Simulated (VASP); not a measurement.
Set up this calculation in VASP 6.6.1, as the native input.

```yaml
Task: single point
Functional: LDA
Potentials_or_basis: VASP PAW LDA potentials, release 64 (Fe_sv)
Cutoff: 600 eV
k_mesh: 13 × 13 × 13
Occupations: fermi-dirac, width 0.1 eV
Spin: no spin polarisation
Dipole_correction: no
Second_run: valence_matched
Further_INCAR_settings: ALGO = Normal; EDIFF = 1e-06; NBANDS = 23
```

The structure of Fe lies in POSCAR:

```
Fe
1.0
    0.0000000000      2.3129021275      2.3129021275
    2.3129021275      0.0000000000      2.3129021275
    2.3129021275      2.3129021275      0.0000000000
Fe
2
Direct
    0.1250000000      0.1250000000      0.1250000000
    0.8750000000      0.8750000000      0.8750000000
```

This cell differs from its parent crystal: volume scaled by 0.92.

One way to write it, as run:

INCAR

```
SYSTEM = Fe
PREC     = Accurate       ! precision mode
ENCUT    = 600            ! plane-wave cutoff, eV
EDIFF    = 1E-6           ! SCF threshold, eV
ISMEAR   = -1             ! smearing method
SIGMA    = 0.1            ! smearing width, eV
LREAL    = .FALSE.        ! projectors in reciprocal space
LASPH    = .TRUE.         ! aspherical terms in the spheres
NELM     = 120            ! most SCF steps
ALGO     = Normal         ! electronic algorithm
ISIF     = 2              ! what is computed and relaxed
LWAVE    = .FALSE.        ! write WAVECAR
LCHARG   = .FALSE.        ! write CHGCAR
NBANDS   = 23             ! bands
GGA_COMPAT= .FALSE.
```

KPOINTS

```
regular mesh
0
G
  13 13 13
  0 0 0
```

Potentials or basis: VASP PAW LDA potentials, release 64 (Fe_sv).

Command:

```sh
$ cat potpaw_LDA.64/Fe_sv/POTCAR > POTCAR
$ mpirun -np 1 vasp_std > vasp.out
```

It gave:

```json
{"Pressure": "16.2 GPa", "Band gap on the k mesh": "zero (band 16 reaches 10.82 eV, above the bottom of band 17 at 9.86 eV)"}
```

Caveat: the run has no spin polarisation.

Wall time 23 s on 1 thread of Intel(R) Xeon(R) Platinum 8559C (Emerald Rapids), with other jobs on the host, peak memory 0.16 GiB.
